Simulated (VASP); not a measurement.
# KF (Fm-3m) in VASP: notebook

The runs below take KF through single point, with r2SCAN.

Everything below comes from runs of VASP 6.6.1. Logs are shortened: lines on timing, memory, paths and dates and some standing lists are left out, and cuts for length are marked.

**1. The cell of the first run**

Symmetry: Fm-3m, No. 225, cubic system. The conventional cell has a = 5.344 Å, b = 5.344 Å, c = 5.344 Å, α = 90.00°, β = 90.00°, γ = 90.00°. K (site symmetry m-3m) has 6 F at 2.67 Å within 3.5 Å. F (site symmetry m-3m) has 6 K at 2.67 Å within 3.5 Å.

**2. Single point, r2SCAN**

Contents of POSCAR:

```
KF
1.0
    0.0000000000      2.6718500000      2.6718500000
    2.6718500000      0.0000000000      2.6718500000
    2.6718500000      2.6718500000      0.0000000000
K F
1 1
Direct
    0.0000000000      0.0000000000      0.0000000000
    0.5000000000      0.5000000000      0.5000000000
```

Contents of INCAR.step1:

```
ALGO = Normal
EDIFF = 1E-5
ENCUT = 660
GGA = PE
GGA_COMPAT = F
ISMEAR = 0
LASPH = T
LCHARG = F
LREAL = F
LWAVE = T
NBANDS = 15
NELM = 120
PREC = Accurate
SIGMA = 0.01
```

Contents of INCAR.step2:

```
ALGO = Normal
EDIFF = 1E-6
ENCUT = 660
GGA_COMPAT = F
ISIF = 2
ISMEAR = 0
ISTART = 1
LASPH = T
LCHARG = F
LMIXTAU = T
LREAL = F
LWAVE = F
METAGGA = R2SCAN
NBANDS = 15
NELM = 120
PREC = Accurate
SIGMA = 0.01
```

Contents of KPOINTS:

```
k-points
0
Gamma
  6 6 6
```

Potentials or basis: VASP PAW PBE potentials, release 64 (K_sv, F).

Launch:

```console
$ cat potpaw_PBE.64/K_sv/POTCAR potpaw_PBE.64/F/POTCAR > POTCAR
$ cp INCAR.step1 INCAR
$ mpirun -np 1 vasp_std > vasp.out
$ cp INCAR.step2 INCAR
$ mpirun -np 1 vasp_std > vasp.out
```

OUTCAR:

```text
EDIFF = 1E-6
   ENCUT = 660
   ISIF = 2
   ISMEAR = 0
   ISTART = 1
   LASPH = T
   LREAL = F
   METAGGA = R2SCAN
   NELM = 120
   PREC = Accurate

 ion  position               nearest neighbor table
   1  0.000  0.000  0.000-   2 2.67   2 2.67   2 2.67   2 2.67   2 2.67   2 2.67
   2  0.500  0.500  0.500-   1 2.67   1 2.67   1 2.67   1 2.67   1 2.67   1 2.67

  LATTYP: Found a face centered cubic cell.
 ALAT       =     5.3437000000

  Lattice vectors:

 A1 = (   0.0000000000,   2.6718500000,   2.6718500000)
 A2 = (   2.6718500000,   0.0000000000,   2.6718500000)
 A3 = (   2.6718500000,   2.6718500000,   0.0000000000)

Analysis of symmetry for initial positions (statically):
=====================================================================
 Subroutine PRICEL returns:
 Original cell was already a primitive cell.

 Routine SETGRP: Setting up the symmetry group for a
 face centered cubic supercell.

 Subroutine GETGRP returns: Found 48 space group operations
 (whereof 48 operations were pure point group operations)
 out of a pool of 48 trial point group operations.

The static configuration has the point symmetry O_h .

Analysis of symmetry for dynamics (positions and initial velocities):
=====================================================================
 Subroutine PRICEL returns:
 Original cell was already a primitive cell.

 Routine SETGRP: Setting up the symmetry group for a
 face centered cubic supercell.

 Subroutine GETGRP returns: Found 48 space group operations
 (whereof 48 operations were pure point group operations)
 out of a pool of 48 trial point group operations.

The dynamic configuration has the point symmetry O_h .

 Subroutine INISYM returns: Found 48 space group operations
 (whereof 48 operations are pure point group operations),
 and found     1 'primitive' translations

----------------------------------------------------------------------------------------

                                     Primitive cell

  volume of cell :      38.1475

  direct lattice vectors                    reciprocal lattice vectors
     0.000000000  2.671850000  2.671850000    -0.187136254  0.187136254  0.187136254
     2.671850000  0.000000000  2.671850000     0.187136254 -0.187136254  0.187136254
     2.671850000  2.671850000  0.000000000     0.187136254  0.187136254 -0.187136254

  length of vectors
     3.778566507  3.778566507  3.778566507     0.324129500  0.324129500  0.324129500

  position of ions in fractional coordinates (direct lattice)
     0.000000000  0.000000000  0.000000000
     0.500000000  0.500000000  0.500000000

  ion indices of the primitive-cell ions
   primitive index   ion index
                 1           1
                 2           2

----------------------------------------------------------------------------------------

 KPOINTS: k-points

Automatic generation of k-mesh.
 Grid dimensions read from file:
 generate k-points for:    6    6    6

 Generating k-lattice:

  Cartesian coordinates                     Fractional coordinates (reciprocal lattice)
    -0.031189376  0.031189376  0.031189376     0.166666667  0.000000000  0.000000000
     0.031189376 -0.031189376  0.031189376     0.000000000  0.166666667  0.000000000
     0.031189376  0.031189376 -0.031189376     0.000000000  0.000000000  0.166666667

  Length of vectors
     0.054021583  0.054021583  0.054021583

  Shift w.r.t. Gamma in fractional coordinates (k-lattice)
     0.000000000  0.000000000  0.000000000

 Subroutine IBZKPT returns following result:
 ===========================================

 Found     16 irreducible k-points:

 Following reciprocal coordinates:
            Coordinates               Weight
  0.000000  0.000000  0.000000      1.000000
  0.166667  0.000000  0.000000      8.000000
  0.333333  0.000000  0.000000      8.000000
  0.500000  0.000000  0.000000      4.000000
  0.166667  0.166667  0.000000      6.000000
  0.333333  0.166667  0.000000     24.000000
[... 8 lines left out ...]
 -0.333333  0.333333  0.166667     24.000000
 -0.333333  0.500000  0.166667     12.000000
   k-points           NKPTS =     16   k-points in BZ     NKDIM =     16   number of bands    NBANDS=     15
   number of dos      NEDOS =    301   number of ions     NIONS =      2
   total plane-waves  NPLWV =  32768
   dimension x,y,z NGX =    32 NGY =   32 NGZ =   32
   dimension x,y,z NGXF=    64 NGYF=   64 NGZF=   64
   ions per type =               1   1
   NGX,Y,Z   is equivalent  to a cutoff of  14.08, 14.08, 14.08 a.u.
   NGXF,Y,Z  is equivalent  to a cutoff of  28.16, 28.16, 28.16 a.u.
 SYSTEM =  unknown system
   PREC   = accura    normal or accurate (medium, high low for compatibility)
   ISTART =      1    job   : 0-new  1-cont  2-samecut
   ICHARG =      0    charge: 1-file 2-atom 10-const
   ISPIN  =      1    spin polarized calculation?
   LNONCOLLINEAR =      F non collinear calculations
   LSORBIT =      F    spin-orbit coupling
   LASPH  =      T    aspherical Exc in radial PAW
   ENCUT  =  660.0 eV  48.51 Ry    6.96 a.u.   7.92  7.92  7.92*2*pi/ulx,y,z
   NELM   =    120;   NELMIN=  2; NELMDL=  0     # of ELM steps
   EDIFF  = 0.1E-05   stopping-criterion for ELM
   LREAL  =      F    real-space projection
   EDIFFG = 0.1E-04   stopping-criterion for IOM
   NSW    =      0    number of steps for IOM
   IBRION =     -1    ionic relax: 0-MD 1-quasi-New 2-CG
   NFREE  =      0    steps in history (QN), initial steepest desc. (CG)
   ISIF   =      2    stress and relaxation
   ISYM   =      2    0-nonsym 1-usesym 2-fastsym
   POTIM  = 0.5000    time-step for ionic-motion
   TEBEG  =    0.0;   TEEND  =   0.0 temperature during run
   PSTRESS=    0.0 pullay stress
   NELECT =      16.0000    total number of electrons
   NUPDOWN=      -1.0000    fix difference up-down
   EMIN   =  10.00;   EMAX   =-10.00  energy-range for DOS
   EFERMI =   0.00;   METHOD = LEGACY
   ISMEAR =     0;   SIGMA  =   0.01  broadening in eV -4-tet -1-fermi 0-gaus
   EFERMI_NEDOS =   21; number of points for ismear=-14 and -15
   IALGO  =     38    algorithm
   IMIX   =      4    mixing-type and parameters
     AMIX     =   0.40;   BMIX     =  1.00
     AMIX_MAG =   1.60;   BMIX_MAG =  1.00
  volume/ion in A,a.u.               =      19.07       128.72
  Fermi-wavevector in a.u.,A,eV,Ry     =   1.225442  2.315750 20.431978  1.501708
  Thomas-Fermi vector in A             =   2.360480
   LORBIT       =      0    0 simple, 1 ext, 2 COOP (PROOUT), +10 PAW based schemes
   METAGGA = R2SCAN    functional components
   LHFCALC =     F    Hartree Fock is set to
   AEXX    =    0.0000 exact exchange contribution
   IVDW    =     0    specifies the selected vdW correction
   LEPSILON=     F    determine dielectric tensor
   LRPA    =     F    only Hartree local field effects (RPA)
 non-spin polarized calculation
 Gauss-broadening in eV      SIGMA  =   0.01
  energy-cutoff  :      660.00
  volume of cell :       38.15
 maximum number of plane-waves:      1484
   NGX = 15   NGY = 15   NGZ = 15

 number of electron      15.9999998 magnetization

 Free energy of the ion-electron system (eV)
  ---------------------------------------------------
  ext. energy  EPLUGINS =         0.00000000
  ---------------------------------------------------
  free energy    TOTEN  =       -14.97742623 eV

  energy without entropy =      -14.97742623  energy(sigma->0) =      -14.97742623

 E-fermi :  -3.2330     XC(G=0):  -8.8976

 val. band max:       -3.3546084671   @ k =   0.0000   0.0000   0.0000
 cond. band min:       3.4788146351   @ k =   0.0000   0.0000   0.0000
 fundamental gap:      6.8334231023
 Fermi energy:        -3.2329542971

 k-point     1 :       0.0000    0.0000    0.0000
  band No.  band energies     occupation
      1     -30.4732      2.00000
      2     -23.1440      2.00000
      3     -12.9592      2.00000
      4     -12.9592      2.00000
      5     -12.9592      2.00000
      6      -3.3546      2.00000
      7      -3.3546      2.00000
      8      -3.3546      2.00000
      9       3.4788      0.00000
     10       8.1028      0.00000
     11       8.1028      0.00000
     12       8.1028      0.00000
     13       9.9645      0.00000
     14       9.9645      0.00000
     15      13.8379      0.00000

 k-point     2 :       0.1667    0.0000    0.0000
  band No.  band energies     occupation
      1     -30.4497      2.00000
      2     -23.1651      2.00000
      3     -13.0285      2.00000
      4     -12.9681      2.00000
      5     -12.9681      2.00000
      6      -3.5748      2.00000
      7      -3.4408      2.00000
      8      -3.4408      2.00000
      9       4.2209      0.00000
     10       7.6424      0.00000
     11       8.4758      0.00000
     12       8.4758      0.00000
     13      10.2243      0.00000
     14      10.2243      0.00000
     15      15.1666      0.00000

 k-point     3 :       0.3333    0.0000    0.0000
  band No.  band energies     occupation
      1     -30.4023      2.00000
      2     -23.2079      2.00000
      3     -13.1653      2.00000
      4     -12.9857      2.00000
      5     -12.9857      2.00000
      6      -3.9510      2.00000
      7      -3.6083      2.00000
      8      -3.6083      2.00000
      9       5.7603      0.00000
     10       7.3734      0.00000
     11       9.2351      0.00000
     12       9.2351      0.00000
     13      11.0558      0.00000
     14      11.0558      0.00000
     15      15.3844      0.00000
[... 199 lines left out ...]
 k-point    15 :      -0.3333    0.3333    0.1667
  band No.  band energies     occupation
      1     -30.3612      2.00000
      2     -23.1985      2.00000
      3     -13.3059      2.00000
      4     -13.2562      2.00000
      5     -13.0401      2.00000
      6      -3.8139      2.00000
      7      -3.5756      2.00000
      8      -3.5562      2.00000
      9       6.8164      0.00000
     10       7.1550      0.00000
     11       9.0131      0.00000
     12      10.7569      0.00000
     13      11.4129      0.00000
     14      12.7614      0.00000
     15      13.0920      0.00000

 k-point    16 :      -0.3333    0.5000    0.1667
  band No.  band energies     occupation
      1     -30.3563      2.00000
      2     -23.1823      2.00000
      3     -13.4242      2.00000
      4     -13.2535      2.00000
      5     -13.0763      2.00000
      6      -3.6615      2.00000
      7      -3.5414      2.00000
      8      -3.4681      2.00000
      9       6.1704      0.00000
     10       7.8831      0.00000
     11       8.5214      0.00000
     12      11.1744      0.00000
     13      11.7836      0.00000
     14      12.8771      0.00000
     15      12.8773      0.00000

------------------------ aborting loop because EDIFF is reached ----------------------------------------

  FORCE on cell =-STRESS in cart. coord.  units (eV):
  Direction    XX          YY          ZZ          XY          YZ          ZX
  --------------------------------------------------------------------------------------
  -------------------------------------------------------------------------------------
  Total       -0.1325529     -0.1325529     -0.1325529     -0.0000000     -0.0000000     -0.0000000
  in kB       -5.5671577     -5.5671577     -5.5671577     -0.0000000     -0.0000000     -0.0000000
  external PRESSURE =      -5.5671577 kB  Pullay stress =       0.0000000 kB

 VOLUME and BASIS-vectors are now :
 -----------------------------------------------------------------------------
  energy-cutoff  :      660.00
  volume of cell :       38.15
      direct lattice vectors                 reciprocal lattice vectors
     0.000000000  2.671850000  2.671850000    -0.187136254  0.187136254  0.187136254
     2.671850000  0.000000000  2.671850000     0.187136254 -0.187136254  0.187136254
     2.671850000  2.671850000  0.000000000     0.187136254  0.187136254 -0.187136254

 POSITION                                       TOTAL-FORCE (eV/Angst)
 -----------------------------------------------------------------------------------
      0.00000      0.00000      0.00000         0.000000      0.000000      0.000000
      2.67185      2.67185      2.67185        -0.000000     -0.000000     -0.000000
 -----------------------------------------------------------------------------------
    total drift:                                0.000000     -0.000000      0.000000

  FREE ENERGIE OF THE ION-ELECTRON SYSTEM (eV)
  ---------------------------------------------------
  free  energy   TOTEN  =       -14.9774262346 eV

  energy  without entropy=      -14.9774262346  energy(sigma->0) =      -14.97742623
```

Run time: 44 s. Hardware: 1 thread of Intel Xeon 8481C, shared host; peak memory 0.19 GiB.

What came out:

```yaml
Free_energy: -14.9774 eV
Pressure: -0.6 GPa
Band_gap_on_the_k_mesh: 6.83 eV
```

Caveat: the PAW data sets were made with another functional, which shifts forces and pressure a little. r2SCAN opens gaps a little over a GGA but as a rule still falls short of measured ones.

**3. Single point, r2SCAN**

POSCAR is that of step 2.

Contents of INCAR.step1:

```
SYSTEM = KF
ALGO = Normal ; EDIFF = 1E-5
ENCUT = 660 ; GGA = PE
GGA_COMPAT = .FALSE. ; ISMEAR = 0
LASPH = .TRUE. ; LCHARG = .FALSE.
LREAL = .FALSE. ; LWAVE = .TRUE.
NBANDS = 15 ; NELM = 120
PREC = Accurate ; SIGMA = 0.01
```

Contents of INCAR.step2:

```
SYSTEM = KF
ALGO = Normal ; EDIFF = 1E-6
ENCUT = 660 ; GGA_COMPAT = .FALSE.
ISIF = 2 ; ISMEAR = 0
ISTART = 1 ; LASPH = .TRUE.
LCHARG = .TRUE. ; LELF = .TRUE.
LMIXTAU = .TRUE. ; LREAL = .FALSE.
LVHAR = .TRUE. ; LWAVE = .FALSE.
METAGGA = R2SCAN ; NBANDS = 15
NELM = 120 ; PREC = Accurate
SIGMA = 0.01
```

Contents of KPOINTS:

```
k-points
0
G
  6 6 6
  0 0 0
```

Potentials or basis: VASP PAW PBE potentials, release 64 (K_sv, F).

Launch:

```console
$ cat potpaw_PBE.64/K_sv/POTCAR potpaw_PBE.64/F/POTCAR > POTCAR
$ cp INCAR.step1 INCAR
$ mpirun -np 1 vasp_std > vasp.out
$ cp INCAR.step2 INCAR
$ mpirun -np 1 vasp_std > vasp.out
```

OUTCAR:

```text
SYSTEM = KF
   EDIFF = 1E-6
   ENCUT = 660
   ISIF = 2
   ISMEAR = 0
   ISTART = 1
   LASPH = .TRUE.
   LREAL = .FALSE.
   METAGGA = R2SCAN
   NELM = 120
   PREC = Accurate

 ion  position               nearest neighbor table
   1  0.000  0.000  0.000-   2 2.67   2 2.67   2 2.67   2 2.67   2 2.67   2 2.67
   2  0.500  0.500  0.500-   1 2.67   1 2.67   1 2.67   1 2.67   1 2.67   1 2.67

  LATTYP: Found a face centered cubic cell.
 ALAT       =     5.3437000000

  Lattice vectors:

 A1 = (   0.0000000000,   2.6718500000,   2.6718500000)
 A2 = (   2.6718500000,   0.0000000000,   2.6718500000)
 A3 = (   2.6718500000,   2.6718500000,   0.0000000000)

Analysis of symmetry for initial positions (statically):
=====================================================================
 Subroutine PRICEL returns:
 Original cell was already a primitive cell.

 Routine SETGRP: Setting up the symmetry group for a
 face centered cubic supercell.

 Subroutine GETGRP returns: Found 48 space group operations
 (whereof 48 operations were pure point group operations)
 out of a pool of 48 trial point group operations.

The static configuration has the point symmetry O_h .

[... 165 lines left out ...]
      6      -3.3546      2.00000
      7      -3.3546      2.00000
      8      -3.3546      2.00000
      9       3.4788      0.00000
     10       8.1028      0.00000
     11       8.1028      0.00000
     12       8.1028      0.00000
     13       9.9645      0.00000
     14       9.9645      0.00000
[... 257 lines left out ...]
      2     -23.1823      2.00000
      3     -13.4242      2.00000
      4     -13.2535      2.00000
      5     -13.0763      2.00000
      6      -3.6615      2.00000
      7      -3.5414      2.00000
      8      -3.4681      2.00000
      9       6.1704      0.00000
     10       7.8831      0.00000
     11       8.5214      0.00000
     12      11.1744      0.00000
     13      11.7836      0.00000
     14      12.8771      0.00000
     15      12.8773      0.00000

------------------------ aborting loop because EDIFF is reached ----------------------------------------

  FORCE on cell =-STRESS in cart. coord.  units (eV):
  Direction    XX          YY          ZZ          XY          YZ          ZX
  --------------------------------------------------------------------------------------
  -------------------------------------------------------------------------------------
  Total       -0.1325529     -0.1325529     -0.1325529     -0.0000000     -0.0000000     -0.0000000
  in kB       -5.5671577     -5.5671577     -5.5671577     -0.0000000     -0.0000000     -0.0000000
  external PRESSURE =      -5.5671577 kB  Pullay stress =       0.0000000 kB

 VOLUME and BASIS-vectors are now :
 -----------------------------------------------------------------------------
  energy-cutoff  :      660.00
  volume of cell :       38.15
      direct lattice vectors                 reciprocal lattice vectors
     0.000000000  2.671850000  2.671850000    -0.187136254  0.187136254  0.187136254
     2.671850000  0.000000000  2.671850000     0.187136254 -0.187136254  0.187136254
     2.671850000  2.671850000  0.000000000     0.187136254  0.187136254 -0.187136254

 POSITION                                       TOTAL-FORCE (eV/Angst)
 -----------------------------------------------------------------------------------
      0.00000      0.00000      0.00000         0.000000      0.000000      0.000000
      2.67185      2.67185      2.67185        -0.000000     -0.000000     -0.000000
 -----------------------------------------------------------------------------------
    total drift:                                0.000000     -0.000000      0.000000

  FREE ENERGIE OF THE ION-ELECTRON SYSTEM (eV)
  ---------------------------------------------------
  free  energy   TOTEN  =       -14.9774262346 eV

  energy  without entropy=      -14.9774262346  energy(sigma->0) =      -14.97742623
```

OSZICAR.step1:

```text
N       E                     dE             d eps       ncg     rms          rms(c)
DAV:   1     0.133486584181E+03    0.13349E+03   -0.96921E+03   480   0.126E+03
DAV:   2    -0.337624824568E+01   -0.13686E+03   -0.12237E+03   641   0.309E+02
DAV:   3    -0.936988744084E+01   -0.59936E+01   -0.59578E+01   620   0.581E+01
DAV:   4    -0.955368597192E+01   -0.18380E+00   -0.18378E+00   663   0.951E+00
DAV:   5    -0.955505219225E+01   -0.13662E-02   -0.13662E-02   600   0.749E-01    0.631E+00
DAV:   6    -0.832545095396E+01    0.12296E+01   -0.35031E+00   508   0.148E+01    0.401E+00
DAV:   7    -0.829617509228E+01    0.29276E-01   -0.68081E-02   585   0.228E+00    0.226E+00
DAV:   8    -0.829137567826E+01    0.47994E-02   -0.52763E-02   515   0.229E+00    0.200E-01
DAV:   9    -0.829289090568E+01   -0.15152E-02   -0.39725E-03   606   0.529E-01    0.124E-01
DAV:  10    -0.829346293911E+01   -0.57203E-03   -0.47607E-04   522   0.192E-01    0.617E-02
DAV:  11    -0.829359599085E+01   -0.13305E-03   -0.13609E-04   522   0.991E-02    0.198E-02
DAV:  12    -0.829359505427E+01    0.93658E-06   -0.13190E-05   532   0.368E-02
   1 F= -.82935951E+01 E0= -.82935951E+01  d E =-.225649E-24
```

Run time: 57 s. Hardware: 1 thread of Intel Xeon 8481C, shared host; peak memory 0.19 GiB.

Results:

```
Free energy            : -14.9774 eV
Pressure               : -0.6 GPa
Band gap on the k mesh : 6.83 eV
```

Levels at points of the mesh, in eV from the valence-band top:
```csv
k point,band 5,band 6,band 7,band 8,band 9,band 10,band 11,band 12
"(0.00, 0.00, 0.00)",-9.60,0.00,0.00,0.00,6.83,11.46,11.46,11.46
"(0.50, 0.00, 0.00)",-9.64,-0.76,-0.34,-0.34,9.68,11.25,12.93,12.93
"(0.50, 0.50, 0.00)",-9.81,-0.20,-0.05,-0.05,8.77,11.23,12.43,14.63
```

Caveat: the PAW data sets were made with another functional, which shifts forces and pressure a little. r2SCAN opens gaps a little over a GGA but as a rule still falls short of measured ones.
